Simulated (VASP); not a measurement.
Input of a VASP 6.6.1 run:

Contents of INCAR:

```
PREC = Accurate
ENCUT = 600
EDIFF = 1E-6
ISMEAR = 0
SIGMA = 0.02
LREAL = False
LASPH = True
NELM = 120
ALGO = Normal
ISIF = 2
LWAVE = False
LCHARG = False
GGA = PE
NBANDS = 19
GGA_COMPAT = False
```

The input KPOINTS:

```
regular mesh
0
Gamma
  6 6 6
```

POSCAR

```
BaF2
1.0
    0.0000000000      3.0914533337      3.0914533337
    3.0914533337      0.0000000000      3.0914533337
    3.0914533337      3.0914533337      0.0000000000
Ba F
1 2
Direct
    0.0000000000      0.0000000000      0.0000000000
    0.2500000000      0.2500000000      0.2500000000
    0.7500000000      0.7500000000      0.7500000000
```

Potentials or basis: VASP PAW PBE potentials, release 64 (Ba_sv, F).

Command:

```sh
$ cat potpaw_PBE.64/Ba_sv/POTCAR potpaw_PBE.64/F/POTCAR > POTCAR
$ mpirun -np 1 vasp_std > vasp.out
```

Q: Estimate the pressure.

A: 2.8 GPa.

Q: Estimate the band gap on the k mesh.

A: 6.81 eV, indirect (least direct gap 6.88 eV).

Caveat: spin-orbit coupling is left out, which moves the levels of the heavy elements. A k mesh can miss the band edges.

Run time: the PBE single point behind this (3 atoms in its input) took 23 s on one MPI rank of Intel Xeon 6975P-C. The host was shared with other jobs.
